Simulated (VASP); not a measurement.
# Al2Au (Fm-3m) in VASP: further runs

Aim: see how the results for Al2Au move with the level of theory and the settings. Levels: PBEsol-based global hybrid with 25 % exact exchange, B3LYP, HSE06. Tasks: single point.

Everything below comes from runs of VASP 6.6.1. Logs are shortened: lines on timing, memory, paths and dates and some standing lists are left out, and cuts for length are marked.

## 1. The cell of the first run

It takes space group Fm-3m (No. 225, cubic). The conventional cell has a = 6.000 Å, b = 6.000 Å, c = 6.000 Å, α = 90.00°, β = 90.00°, γ = 90.00°. Within 3.4 Å of Au (site symmetry m-3m) lie 8 Al at 2.60 Å. Within 3.4 Å of Al (site symmetry -43m) lie 4 Au at 2.60 Å and 6 Al at 3.00 Å.

## 2. Single point, PBEsol-based global hybrid with 25 % exact exchange

POSCAR

```
Al2Au
1.0
    0.0000000000      3.0000000000      3.0000000000
    3.0000000000      0.0000000000      3.0000000000
    3.0000000000      3.0000000000      0.0000000000
Au Al
1 2
Direct
    0.0000000000      0.0000000000      0.0000000000
    0.7500000000      0.7500000000      0.7500000000
    0.2500000000      0.2500000000      0.2500000000
```

INCAR.step1

```
PREC = Accurate ; ENCUT = 520
EDIFF = 1E-5 ; ISMEAR = -1
SIGMA = 0.05 ; LREAL = F
LASPH = T ; NELM = 100
ALGO = Normal ; ISIF = 2
LWAVE = T ; LCHARG = F
GGA = PE ; NBANDS = 16
```

INCAR.step2

```
PREC = Accurate ; ENCUT = 520
EDIFF = 1E-6 ; ISMEAR = -1
SIGMA = 0.05 ; LREAL = F
LASPH = T ; NELM = 100
ALGO = Normal ; ISIF = 2
LWAVE = F ; LCHARG = F
GGA = PS ; LHFCALC = T
AEXX = 0.25 ; PRECFOCK = Normal
ISTART = 1 ; NBANDS = 16
```

KPOINTS

```
Automatic mesh
0
Gamma
  4 4 4
```

Potentials or basis: VASP PAW PBE potentials, release 64 (Au, Al).

Run with:

```bash
$ cat potpaw_PBE.64/Au/POTCAR potpaw_PBE.64/Al/POTCAR > POTCAR
$ cp INCAR.step1 INCAR
$ mpirun -np 1 vasp_std > vasp.out
$ cp INCAR.step2 INCAR
$ mpirun -np 1 vasp_std > vasp.out
```

OUTCAR:

```text
PREC = Accurate
   ENCUT = 520
   EDIFF = 1E-6
   ISMEAR = -1
   LREAL = F
   LASPH = T
   NELM = 100
   ISIF = 2
   GGA = PS
   LHFCALC = T
   AEXX = 0.25
   PRECFOCK = Normal
   ISTART = 1

 ion  position               nearest neighbor table
   1  0.000  0.000  0.000-   2 2.60   2 2.60   2 2.60   2 2.60   3 2.60   3 2.60   3 2.60   3 2.60

   2  0.750  0.750  0.750-   1 2.60   1 2.60   1 2.60   1 2.60   3 3.00   3 3.00   3 3.00   3 3.00
                             3 3.00   3 3.00
   3  0.250  0.250  0.250-   1 2.60   1 2.60   1 2.60   1 2.60   2 3.00   2 3.00   2 3.00   2 3.00
                             2 3.00   2 3.00

  LATTYP: Found a face centered cubic cell.
 ALAT       =     6.0000000000

  Lattice vectors:

 A1 = (   0.0000000000,   3.0000000000,   3.0000000000)
 A2 = (   3.0000000000,   0.0000000000,   3.0000000000)
 A3 = (   3.0000000000,   3.0000000000,   0.0000000000)

Analysis of symmetry for initial positions (statically):
=====================================================================
 Subroutine PRICEL returns:
 Original cell was already a primitive cell.

 Routine SETGRP: Setting up the symmetry group for a
 face centered cubic supercell.

 Subroutine GETGRP returns: Found 48 space group operations
 (whereof 48 operations were pure point group operations)
 out of a pool of 48 trial point group operations.

The static configuration has the point symmetry O_h .

Analysis of symmetry for dynamics (positions and initial velocities):
=====================================================================
 Subroutine PRICEL returns:
 Original cell was already a primitive cell.

 Routine SETGRP: Setting up the symmetry group for a
 face centered cubic supercell.

 Subroutine GETGRP returns: Found 48 space group operations
 (whereof 48 operations were pure point group operations)
 out of a pool of 48 trial point group operations.

The dynamic configuration has the point symmetry O_h .

 Subroutine INISYM returns: Found 48 space group operations
 (whereof 48 operations are pure point group operations),
 and found     1 'primitive' translations

[... 81 lines left out ...]
   EDIFFG = 0.1E-04   stopping-criterion for IOM
   NSW    =      0    number of steps for IOM
   IBRION =     -1    ionic relax: 0-MD 1-quasi-New 2-CG
   NFREE  =      0    steps in history (QN), initial steepest desc. (CG)
   ISIF   =      2    stress and relaxation
   ISYM   =      3    0-nonsym 1-usesym 2-fastsym
   POTIM  = 0.5000    time-step for ionic-motion
   TEBEG  =    0.0;   TEEND  =   0.0 temperature during run
   PSTRESS=    0.0 pullay stress
   NELECT =      17.0000    total number of electrons
   NUPDOWN=      -1.0000    fix difference up-down
   EMIN   =  10.00;   EMAX   =-10.00  energy-range for DOS
   EFERMI =   0.00;   METHOD = LEGACY
   ISMEAR =    -1;   SIGMA  =   0.05  broadening in eV -4-tet -1-fermi 0-gaus
   EFERMI_NEDOS =   21; number of points for ismear=-14 and -15
   IALGO  =     38    algorithm
   IMIX   =      1    mixing-type and parameters
     AMIX     =   0.40;   BMIX     =  1.00
     AMIX_MAG =   1.60;   BMIX_MAG =  1.00
  volume/ion in A,a.u.               =      18.00       121.47
  Fermi-wavevector in a.u.,A,eV,Ry     =   1.113679  2.104547 16.875035  1.240280
  Thomas-Fermi vector in A             =   2.250266
   LORBIT       =      0    0 simple, 1 ext, 2 COOP (PROOUT), +10 PAW based schemes
   GGA     = PS    functional components
   LHFCALC =     T    Hartree Fock is set to
   PRECFOCK=normal    Normal, Fast or Accurate (Low or Medium for compatibility)
   ENCUT4O =  -1.0   cutoff for four orbital integrals eV
   NKREDX  =     1    reduce k-point grid by
   NKREDY  =     1    reduce k-point grid by
   NKREDZ  =     1    reduce k-point grid by
   AEXX    =    0.2500 exact exchange contribution
   HFSCREEN=    0.0000 screening length (either q_TF or 0.3 A-1)
   HFSCREENC=   0.0000 screening length for correlation (either q_TF or 0.3 A-1)
   ENCUTFOCK=  -1.0 apply spherical cutoff to Coloumb kernel
   IVDW    =     0    specifies the selected vdW correction
   LEPSILON=     F    determine dielectric tensor
   LRPA    =     F    only Hartree local field effects (RPA)
 non-spin polarized calculation
  energy-cutoff  :      520.00
  volume of cell :       54.00
 maximum number of plane-waves:      1475
  NGX = 24; NGY = 24; NGZ = 24

 number of electron      17.0000001 magnetization

 Free energy of the ion-electron system (eV)
  ---------------------------------------------------
  ext. energy  EPLUGINS =         0.00000000
  ---------------------------------------------------
  free energy    TOTEN  =       -14.84773897 eV

  energy without entropy =      -14.84372908  energy(sigma->0) =      -14.84573402

 E-fermi :   7.8192     XC(G=0):  -8.3761

 val. band max:        7.7593915337   @ k =   0.5000   0.0000   0.0000
 cond. band min:       8.2305099879   @ k =  -0.2500   0.2500   0.0000
 fundamental gap:      0.4711184542
 Fermi energy:         7.8191593507

 k-point     1 :       0.0000    0.0000    0.0000
  band No.  band energies     occupation
      1      -4.7765      2.00000
      2      -0.5510      2.00000
      3      -0.5499      2.00000
      4      -0.5470      2.00000
      5       0.3848      2.00000
      6       0.3851      2.00000
[... 129 lines left out ...]
      3      -0.2950      2.00000
      4      -0.0251      2.00000
      5       0.3073      2.00000
      6       1.0248      2.00000
[... 8 lines left out ...]
     15      20.1796      0.00000
     16      20.1807      0.00000

------------------------ aborting loop because EDIFF is reached ----------------------------------------

  FORCE on cell =-STRESS in cart. coord.  units (eV):
  Direction    XX          YY          ZZ          XY          YZ          ZX
  --------------------------------------------------------------------------------------
  -------------------------------------------------------------------------------------
  Total       -0.8213867     -0.8213867     -0.8213867      0.0000000     -0.0000000      0.0000000
  in kB      -24.3705014    -24.3705014    -24.3705014      0.0000000     -0.0000000      0.0000000
  external PRESSURE =     -24.3705014 kB  Pullay stress =       0.0000000 kB

 VOLUME and BASIS-vectors are now :
 -----------------------------------------------------------------------------
  energy-cutoff  :      520.00
  volume of cell :       54.00
      direct lattice vectors                 reciprocal lattice vectors
     0.000000000  3.000000000  3.000000000    -0.166666667  0.166666667  0.166666667
     3.000000000  0.000000000  3.000000000     0.166666667 -0.166666667  0.166666667
     3.000000000  3.000000000  0.000000000     0.166666667  0.166666667 -0.166666667

 POSITION                                       TOTAL-FORCE (eV/Angst)
 -----------------------------------------------------------------------------------
      0.00000      0.00000      0.00000        -0.000000     -0.000000     -0.000000
      4.50000      4.50000      4.50000         0.000000      0.000000      0.000000
      1.50000      1.50000      1.50000        -0.000000     -0.000000     -0.000000
 -----------------------------------------------------------------------------------
    total drift:                               -0.000000      0.000000      0.000000

  FREE ENERGIE OF THE ION-ELECTRON SYSTEM (eV)
  ---------------------------------------------------
  free  energy   TOTEN  =       -14.8477389663 eV

  energy  without entropy=      -14.8437290792  energy(sigma->0) =      -14.84573402
```

OSZICAR.step1:

```text
N       E                     dE             d eps       ncg     rms          rms(c)
DAV:   1     0.547415650932E+02    0.54742E+02   -0.66724E+03   256   0.868E+02
DAV:   2    -0.119390430917E+02   -0.66681E+02   -0.61950E+02   328   0.176E+02
DAV:   3    -0.133216885384E+02   -0.13826E+01   -0.13780E+01   320   0.234E+01
DAV:   4    -0.133328115451E+02   -0.11123E-01   -0.11122E-01   304   0.241E+00
DAV:   5    -0.133330303823E+02   -0.21884E-03   -0.21884E-03   320   0.349E-01    0.906E+00
DAV:   6    -0.121265401740E+02    0.12065E+01   -0.45111E+00   296   0.212E+01    0.374E+00
DAV:   7    -0.120460430549E+02    0.80497E-01   -0.21842E-01   272   0.456E+00    0.172E+00
DAV:   8    -0.120172141121E+02    0.28829E-01   -0.22804E-02   296   0.975E-01    0.393E-01
DAV:   9    -0.120163873109E+02    0.82680E-03   -0.27182E-03   288   0.501E-01    0.185E-01
DAV:  10    -0.120165741403E+02   -0.18683E-03   -0.25442E-04   280   0.956E-02    0.304E-02
DAV:  11    -0.120165708752E+02    0.32651E-05   -0.70718E-06   240   0.214E-02
   1 F= -.12016571E+02 E0= -.12006612E+02  d E =-.199170E-01
```

Wall time 36 min (1 thread of Intel Xeon 8259CL, shared host); peak memory 0.19 GiB.

Results:

| Item | Value |
| --- | --- |
| Free energy | -14.8477 eV |
| Pressure | -2.4 GPa |
| Band gap on the k mesh | zero (an odd number of electrons rules out a gap without spin polarisation) |

Levels at points of the mesh, in eV from the Fermi level:
```
           k point  band 5  band 6  band 7  band 8  band 9  band 10  band 11  band 12  band 13  band 14
(0.00, 0.00, 0.00)   -7.43   -7.43    2.99    3.32    3.32     3.33     4.48     4.48     4.48     6.58
(0.50, 0.00, 0.00)   -7.29   -7.29   -7.03   -0.20   -0.06     3.95     4.33     4.39     4.39     9.85
(0.50, 0.50, 0.00)   -7.51   -7.12   -6.50   -3.11   -3.11     1.64     2.52     8.64    10.95    10.95
```

Caveat: the k points lie up to 0.45 Å⁻¹ apart, too coarse for converged energies and pressures of a metal; the PAW data sets were made with another functional, which shifts forces and pressure a little; spin-orbit coupling is left out, which moves the levels of the heavy elements.

## 3. Single point, B3LYP

POSCAR is that of step 2.

INCAR.step1

```
PREC = Accurate
ENCUT = 520
EDIFF = 1E-5
ISMEAR = -1
SIGMA = 0.05
LREAL = False
LASPH = True
NELM = 80
ALGO = Normal
ISIF = 2
LWAVE = True
LCHARG = False
GGA = PE
NBANDS = 16
```

INCAR.step2

```
PREC = Accurate
ENCUT = 520
EDIFF = 1E-6
ISMEAR = -1
SIGMA = 0.05
LREAL = False
LASPH = True
NELM = 80
ALGO = Normal
ISIF = 2
LWAVE = False
LCHARG = False
GGA = B3
LHFCALC = True
AEXX = 0.2
AGGAX = 0.72
AGGAC = 0.81
ALDAC = 0.19
PRECFOCK = Normal
ISTART = 1
NBANDS = 16
```

KPOINTS is that of step 2.

Potentials or basis: VASP PAW PBE potentials, release 64 (Au, Al).

Run with:

```bash
$ cat potpaw_PBE.64/Au/POTCAR potpaw_PBE.64/Al/POTCAR > POTCAR
$ cp INCAR.step1 INCAR
$ mpirun -np 1 vasp_std > vasp.out
$ cp INCAR.step2 INCAR
$ mpirun -np 1 vasp_std > vasp.out
```

Wall time 12 min (1 thread of Intel Xeon 8259CL, shared host); peak memory 0.19 GiB.

It converged, with:

| Quantity | Value |
| --- | --- |
| Free energy | -11.2634 eV |
| Pressure | 3.6 GPa |
| Band gap on the k mesh | zero (an odd number of electrons rules out a gap without spin polarisation) |

Levels at points of the mesh, in eV from the Fermi level:
```csv
k point,band 5,band 6,band 7,band 8,band 9,band 10,band 11,band 12,band 13,band 14
"(0.00, 0.00, 0.00)",-7.19,-7.19,2.56,3.23,3.23,3.23,4.31,4.31,4.31,6.41
"(0.50, 0.00, 0.00)",-7.05,-7.05,-6.82,-0.10,-0.10,3.88,4.01,4.29,4.29,9.63
"(0.50, 0.50, 0.00)",-7.29,-6.88,-6.31,-2.94,-2.94,1.42,2.63,8.44,10.59,10.59
```

Caveat: the k points lie up to 0.45 Å⁻¹ apart, too coarse for converged energies and pressures of a metal; the PAW data sets were made with another functional, which shifts forces and pressure a little; spin-orbit coupling is left out, which moves the levels of the heavy elements.

## 4. Single point, HSE06

POSCAR is that of step 3.

INCAR.step1

```
SYSTEM = Al2Au
ALGO = Normal
EDIFF = 1E-5
ENCUT = 520
GGA = PE
ISIF = 2
ISMEAR = -1
LASPH = .True.
LREAL = .False.
LWAVE = .True.
NBANDS = 16
NELM = 80
PREC = Accurate
SIGMA = 0.05
```

INCAR.step2

```
SYSTEM = Al2Au
ALGO = Normal
EDIFF = 1E-6
ENCUT = 520
GGA = PE
HFSCREEN = 0.2079
ISIF = 2
ISMEAR = -1
ISTART = 1
LASPH = .True.
LCHARG = .True.
LELF = .True.
LHFCALC = .True.
LREAL = .False.
LVHAR = .True.
LWAVE = .False.
NBANDS = 16
NELM = 80
PREC = Accurate
PRECFOCK = Normal
SIGMA = 0.05
```

KPOINTS

```
k-points
0
Gamma
  4 4 4
  0 0 0
```

Run with:

```bash
$ cat potpaw_PBE.64/Au/POTCAR potpaw_PBE.64/Al/POTCAR > POTCAR
$ cp INCAR.step1 INCAR
$ mpirun -np 1 vasp_std > vasp.out
$ cp INCAR.step2 INCAR
$ mpirun -np 1 vasp_std > vasp.out
```

It took 12 min on 1 thread of Intel Xeon 8259CL, shared host; peak memory 0.29 GiB.

The run converged. Its results:

```
Free energy            : -13.0133 eV
Pressure               : 0.0 GPa
Band gap on the k mesh : zero (an odd number of electrons rules out a gap without spin polarisation)
```

Levels at points of the mesh, in eV from the Fermi level:
```
           k point  band 5  band 6  band 7  band 8  band 9  band 10  band 11  band 12
(0.00, 0.00, 0.00)   -7.11   -7.11    2.50    2.91    2.91     2.91     4.01     4.01
(0.50, 0.00, 0.00)   -6.96   -6.96   -6.69    0.03    0.03     3.51     3.87     3.92
(0.50, 0.50, 0.00)   -7.18   -6.80   -6.16   -2.82   -2.82     1.19     2.11     8.15
```

Caveat: the k points lie up to 0.45 Å⁻¹ apart, too coarse for converged energies and pressures of a metal; the PAW data sets were made with another functional, which shifts forces and pressure a little; spin-orbit coupling is left out, which moves the levels of the heavy elements.

## 5. Overview

```csv
level,share of exact exchange,screening parameter,gap on the mesh (eV),pressure (GPa)
PBEsol-based global hybrid with 25 % exact exchange,0.25,-,none,-2.4
B3LYP,0.2,-,none,3.6
HSE06,0.25,0.2079 1/Å,none,0.0
```

Alike in all rows: task single point; potentials or basis VASP PAW PBE potentials, release 64 (Au, Al); no spin polarisation; cell as given; k mesh 4 × 4 × 4; cutoff (eV) 520; smearing fermi-dirac 0.05 eV.

Caveats: all runs use coarse meshes; the PAW data sets were made with another functional, which shifts forces and pressure a little; spin-orbit coupling is left out, which moves the levels of the heavy elements.

Absolute energies hang on the potentials; compare differences alone.

The gap in the log of VASP goes by the Fermi energy; the results here count the filled bands.